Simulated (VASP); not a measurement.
A run of VASP 6.6.1 is set up as follows.

Contents of INCAR:

```
SYSTEM = CrCuO2
PREC = Accurate
ENCUT = 600
EDIFF = 1E-6
ISMEAR = -1
SIGMA = 0.08
LREAL = .False.
LASPH = .True.
NELM = 120
ALGO = Normal
ISIF = 2
LWAVE = .False.
LCHARG = .False.
GGA = PS
NBANDS = 26
GGA_COMPAT = .False.
```

Contents of KPOINTS:

```
regular mesh
0
Gamma
  11 11 11
  0 0 0
```

The input POSCAR:

```
CrCuO2
1.0
    1.4563506678      0.8408244501      5.5836408197
   -1.4563506678      0.8408244501      5.5836408197
    0.0000000000     -1.6816489002      5.5836408197
Cr Cu O
1 1 2
Direct
    0.5000000000      0.5000000000      0.5000000000
    0.0000000000      0.0000000000      0.0000000000
    0.1079200000      0.1079200000      0.1079200000
    0.8920800000      0.8920800000      0.8920800000
```

Potentials or basis: VASP PAW PBE potentials, release 64 (Cr_pv, Cu, O).

The run is started by

```sh
$ cat potpaw_PBE.64/Cr_pv/POTCAR potpaw_PBE.64/Cu/POTCAR potpaw_PBE.64/O/POTCAR > POTCAR
$ mpirun -np 1 vasp_std > vasp.out
```

Question: What does it give for the largest force?

Answer: 0.519 eV/Å.

Question: Estimate the band gap on the k mesh.

Answer: Zero (an odd number of electrons rules out a gap without spin polarisation).

Question: What does it give for the pressure?

Answer: 0.6 GPa.

Stress tensor (GPa, compression positive):
```
-7.54  0.00  0.00
 0.00 -7.54  0.00
 0.00  0.00 16.77
```

Caveat: the stress differs along the axes, from -8 to 17 GPa; the PAW data sets were made with another functional, which shifts forces and pressure a little; an odd number of electrons without spin polarisation forces a metal; a magnetic or distorted state may lie lower; the run has no spin polarisation; semilocal functionals often make such compounds metallic where correlation or magnetic order opens a gap, which also shifts bond lengths. Spin polarisation is off, so any magnetic state and its effect on volume and gap are missing.

The PBEsol single point behind this (4 atoms in its input) took 16 min on one MPI rank of Intel Xeon 8259CL. The host was shared with other jobs, which can slow a run.
